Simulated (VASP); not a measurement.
Here is a VASP 6.6.1 calculation.

File INCAR:

```
ALGO = Normal
DIPOL = 0.5 0.5 0.324
EDIFF = 1E-6
ENCUT = 520
GGA = PE
IDIPOL = 3
ISIF = 2
ISMEAR = 0
LASPH = T
LCHARG = T
LDIPOL = T
LELF = T
LREAL = F
LVACPOTAV = T
LVHAR = T
LWAVE = F
NBANDS = 99
NELM = 80
PREC = Accurate
SIGMA = 0.1
```

KPOINTS

```
k-points
0
Gamma
  5 5 1
```

Contents of POSCAR:

```
W12S
1.0
    5.7094426444      0.0000000000      0.0000000000
    0.0000000000      5.7094426444      0.0000000000
    0.0000000000      0.0000000000     19.4446428403
W S
12 1
Direct
    0.2500000000      0.2500000000      0.2057121868
    0.2500000000      0.7500000000      0.2057121868
    0.7500000000      0.2500000000      0.2057121868
    0.7500000000      0.7500000000      0.2057121868
    0.0000000000      0.0000000000      0.3071173005
    0.0000000000      0.5000000000      0.3071173005
    0.5000000000      0.0000000000      0.3071173005
    0.5000000000      0.5000000000      0.3071173005
    0.2500000000      0.2500000000      0.4085774630
    0.2500000000      0.7500000000      0.4085774630
    0.7500000000      0.2500000000      0.4085774630
    0.7500000000      0.7500000000      0.4085774630
    0.2500000000      0.2500000000      0.5211751062
```

Potentials or basis: VASP PAW PBE potentials, release 64 (W_sv, S).

Run with:

```console
$ cat potpaw_PBE.64/W_sv/POTCAR potpaw_PBE.64/S/POTCAR > POTCAR
$ mpirun -np 1 vasp_std > vasp.out
```

**Question.** What does it give for the band gap on the k mesh?

**Answer.** Zero (bands 87 and 88 overlap by 0.23 eV).

**Question.** What does it give for the largest force?

**Answer.** 1.265 eV/Å.

Forces in eV/Å, atoms in the order of the input:
```
W    0.000  0.000  0.243
W    0.000  0.000 -0.201
W    0.000  0.000 -0.201
W    0.000  0.000  0.110
W   -0.312 -0.312 -0.011
W   -0.312  0.312 -0.011
W    0.312 -0.312 -0.011
W    0.312  0.312 -0.011
W    0.000  0.000  1.265
W    0.000  0.000 -0.313
W    0.000  0.000 -0.313
W    0.000  0.000 -0.536
S    0.000  0.000 -0.009
```

Caveat: spin-orbit coupling is left out, which moves the levels of the heavy elements.

Time and hardware: the PBE single point behind this (13 atoms in its input) took 13 min of wall time on one MPI rank of Intel Xeon Platinum 8488C (Sapphire Rapids). The host was shared, so the time is rough.
